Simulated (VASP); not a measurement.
TiC3: relaxation of cell and atoms with PBE

TiC3:

```
Ti C
1.0
     3.65779    0.00000    0.00000
     0.00000    3.65779    0.00000
     0.00000    0.00000    4.32622
Ti C
1 3
Direct
  0.00000 0.00000 0.50000
  0.50000 0.50000 0.50000
  0.00000 0.50000 0.50000
  0.50000 0.00000 0.50000
```

The cell was generated, and may not be a known phase.

```yaml
Program: VASP 6.6.1
Task: relaxation of cell and atoms
Functional: PBE
Potentials_or_basis: VASP PAW PBE potentials, release 64 (Ti_sv, C)
Cutoff: 600 eV
k_mesh: 5 × 5 × 5
Occupations: gaussian, width 0.2 eV
Spin: no spin polarisation
Dipole_correction: no
Further_INCAR_settings: ALGO = Normal; EDIFF = 1e-07; IBRION = 2; EDIFFG = -0.08; NSW = 36; ISIF = 3
```

```json
{
 "Relaxed volume": "16.70 Å³/atom",
 "Relaxed cell": "a = 3.931 Å, b = 3.931 Å, c = 4.324 Å, α = 90.00°, β = 90.00°, γ = 90.00°",
 "Space group after relaxing (to 0.1 Å)": "P4/mmm (No. 123)",
 "Energy gained by relaxing": "235.6 meV/atom",
 "Ionic steps": "4",
 "Pressure after relaxing": "0.0 GPa",
 "Band gap on the k mesh": "zero (bands 12 and 13 overlap by 1.24 eV)"
}
```

Stress tensor (GPa, compression positive):
```
-0.26  0.00  0.00
 0.00 -0.26  0.00
 0.00  0.00  0.44
```

Step by step:
```
step  energy change (eV)  largest force (eV/Å)  pressure (GPa)  volume (Å³)
   1              0.0000                0.0000           25.48        57.88
   2              0.0205                0.0000          -14.50        78.76
   3             -0.9407                0.0000           -0.73        67.18
   4             -0.9425                0.0000           -0.03        66.81
```

Final structure:
```xyz
4
Lattice="3.9308 0.0000 0.0000 0.0000 3.9308 0.0000 0.0000 0.0000 4.3241" Properties=species:S:1:pos:R:3 pbc="T T T"
Ti    0.0000    0.0000    2.1621
C     1.9654    1.9654    2.1621
C     0.0000    1.9654    2.1621
C     1.9654    0.0000    2.1621
```

Levels at points of the mesh, in eV from the Fermi level:
```
           k point  band 8  band 9  band 10  band 11  band 12  band 13  band 14  band 15  band 16
(0.00, 0.00, 0.00)   -5.35   -4.13    -3.10    -0.06     0.79     1.05     1.05     1.05     1.07
```

Run time: 110 s on 1 thread of Intel Xeon 8481C, with other jobs on the host, peak memory 0.19 GiB.

Caveat: the volume moved by over 15 % at a fixed basis, so the end points are rough.
